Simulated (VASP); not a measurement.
Input of a VASP 6.6.1 run:

Contents of INCAR:

```
ALGO     = Normal         # electronic algorithm
DIPOL    = 0.5 0.5 0.500
EDIFF    = 1E-6           # SCF threshold, eV
EDIFFG   = -0.03          # ionic threshold
ENCUT    = 520            # plane-wave cutoff, eV
GGA      = PE             # functional
IBRION   = 2              # ionic algorithm
IDIPOL   = 3            
ISIF     = 2              # what is computed and relaxed
ISMEAR   = 0              # smearing method
IVDW     = 12             # dispersion correction
LASPH    = True           # aspherical terms in the spheres
LCHARG   = False          # write CHGCAR
LDIPOL   = True         
LREAL    = False          # projectors in reciprocal space
LWAVE    = False          # write WAVECAR
NELM     = 100            # most SCF steps
NSW      = 70             # ionic steps
PREC     = Accurate       # precision mode
SIGMA    = 0.1            # smearing width, eV
```

The input KPOINTS:

```
k-points
0
Gamma
  9 9 1
```

File POSCAR:

```
Ge
1.0
    4.0303587907      0.0000000000      0.0000000000
   -2.0151793953      3.4903930991      0.0000000000
    0.0000000000      0.0000000000     18.1134677156
Ge
4
Selective dynamics
Direct
    0.3333333333      0.6666666667      0.3864527825  F F F
    0.0000000000      0.0000000000      0.4318716695  F F F
    0.0000000000      0.0000000000      0.5681283305  T T T
    0.6666666667      0.3333333333      0.6135472175  T T T
```

Potentials or basis: VASP PAW PBE potentials, release 64 (Ge_d).

Command:

```sh
$ cat potpaw_PBE.64/Ge_d/POTCAR > POTCAR
$ mpirun -np 1 vasp_std > vasp.out
```

**Question.** What does it give for the band gap on the k mesh?

**Answer.** Zero (bands 28 and 29 overlap by 0.14 eV).

**Question.** What does it give for the energy gained by relaxing?

**Answer.** 12.1 meV/atom.

**Question.** Predict the dispersion energy per atom.

**Answer.** -0.215 eV.

Final structure:
```
Ge
1.0
     4.03036    0.00000    0.00000
    -2.01518    3.49039    0.00000
     0.00000    0.00000   18.11347
Ge
4
Direct
  0.33333 0.66667 0.38645
  0.00000 0.00000 0.43187
  0.00000 0.00000 0.57675
  0.66667 0.33333 0.61888
```

The PBE+D3(BJ) relaxation behind this (4 atoms in its input) took 8.1 min on one MPI rank of Intel Xeon Platinum 8488C (Sapphire Rapids). The host was shared with other jobs.
